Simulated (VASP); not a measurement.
A run of VASP 6.6.1 is set up as follows.

The input INCAR:

```
PREC     = Accurate       # precision mode
ENCUT    = 600            # plane-wave cutoff, eV
EDIFF    = 1E-6           # SCF threshold, eV
ISMEAR   = -1             # smearing method
SIGMA    = 0.05           # smearing width, eV
LREAL    = F              # projectors in reciprocal space
LASPH    = T              # aspherical terms in the spheres
NELM     = 120            # most SCF steps
ALGO     = Normal         # electronic algorithm
ISIF     = 2              # what is computed and relaxed
LWAVE    = F              # write WAVECAR
LCHARG   = F              # write CHGCAR
GGA      = PS             # functional
NBANDS   = 16             # bands
GGA_COMPAT= F
```

Contents of KPOINTS:

```
regular mesh
0
Gamma
  8 8 8
```

POSCAR

```
CuI
1.0
    0.0000000000      3.0909562712      3.0909562712
    3.0909562712      0.0000000000      3.0909562712
    3.0909562712      3.0909562712      0.0000000000
I Cu
1 1
Direct
    0.0000000000      0.0000000000      0.0000000000
    0.7500000000      0.7500000000      0.7500000000
```

Potentials or basis: VASP PAW PBE potentials, release 64 (I, Cu).

Run with:

```sh
$ cat potpaw_PBE.64/I/POTCAR potpaw_PBE.64/Cu/POTCAR > POTCAR
$ mpirun -np 1 vasp_std > vasp.out
```

Problem. Predict the pressure.

Solution. -3.9 GPa.

Problem. Predict the band gap on the k mesh.

Solution. 0.89 eV.

Caveat: the cell stands under tension; the PAW data sets were made with another functional, which shifts forces and pressure a little; spin-orbit coupling is left out, which moves the levels of the heavy elements. Expect the measured gap to be larger: semilocal functionals such as PBEsol lack the derivative discontinuity.

Run time: the PBEsol single point behind this (2 atoms in its input) took 35 s of wall time on one MPI rank of AMD EPYC 7R13 (Zen 3). The host was shared with other jobs, which can slow a run.
